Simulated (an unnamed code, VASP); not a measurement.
## S: VASP beside the unnamed code

File INCAR:

```
PREC     = Accurate       # precision mode
ENCUT    = 500            # plane-wave cutoff, eV
EDIFF    = 1E-6           # SCF threshold, eV
ISMEAR   = -1             # smearing method
SIGMA    = 0.08           # smearing width, eV
LREAL    = F              # projectors in reciprocal space
LASPH    = T              # aspherical terms in the spheres
NELM     = 120            # most SCF steps
ALGO     = Normal         # electronic algorithm
ISIF     = 2              # what is computed and relaxed
LWAVE    = F              # write WAVECAR
LCHARG   = F              # write CHGCAR
GGA      = PE             # functional
NBANDS   = 9              # bands
GGA_COMPAT= F
```

KPOINTS

```
Automatic mesh
0
Gamma
  19 19 19
```

Contents of POSCAR:

```
S
1.0
    0.0000000000      1.6894196874      1.6894196874
    1.6894196874      0.0000000000      1.6894196874
    1.6894196874      1.6894196874      0.0000000000
S
1
Direct
    0.0000000000      0.0000000000      0.0000000000
```

Input for the unnamed code:

```yaml
crystal:
  lattice:
    - [0.0, 1.6894196874, 1.6894196874]
    - [1.6894196874, 0.0, 1.6894196874]
    - [1.6894196874, 1.6894196874, 0.0]
  atoms:
    - { symbol: S, position: [0.0, 0.0, 0.0] }
kpoints:
  mp_grid: { grid: [19, 19, 19] }
scf:
  occupations: { method: fermi_dirac, width: 0.08 }
hamiltonian:
  xc: pbe
  pseudopotentials: { kind: paw }
output:
  forces: true
  stress: true
  eigenvalues: true
```

Change from the starting cell: volume scaled by 0.607, to set the pressure.

Alike in both runs: task single point; functional PBE; k mesh 19 × 19 × 19; occupations fermi-dirac, width 0.08 eV; no spin polarisation.

```csv
,VASP,unnamed code
version,VASP 6.6.1,unnamed code
potentials or method,"VASP PAW PBE potentials, release 64 (S)","PAW with the unnamed code's default frozen-core files, scalar-relativistic"
plane-wave cutoff (eV),500,420
valence electrons in the cell,6,6
```

|  | VASP | unnamed code | unnamed code less VASP |
| --- | --- | --- | --- |
| pressure (GPa) | 106.1 | 107.5 | +1.34 |

Both programs put the cell under a high pressure, so it lies far from rest at this level. With one functional, cell and mesh, what is left measures potentials, basis and numerics.

Noted on VASP's run: the cell as given lies far from equilibrium.

Run times:

- unnamed code: 1.4 s of wall time on 1 thread of an Arm Neoverse V1, started by `dft run input.yaml --threads 1 --pin off --max-ram 3584MiB --backend cpu --events-out ev --progress --plain --runs-dir out`.

Each time is that of a single run on a shared host, so it is rough. A time includes anything else that the run computed. The unnamed code was a development build. These times show the scale of the cost.
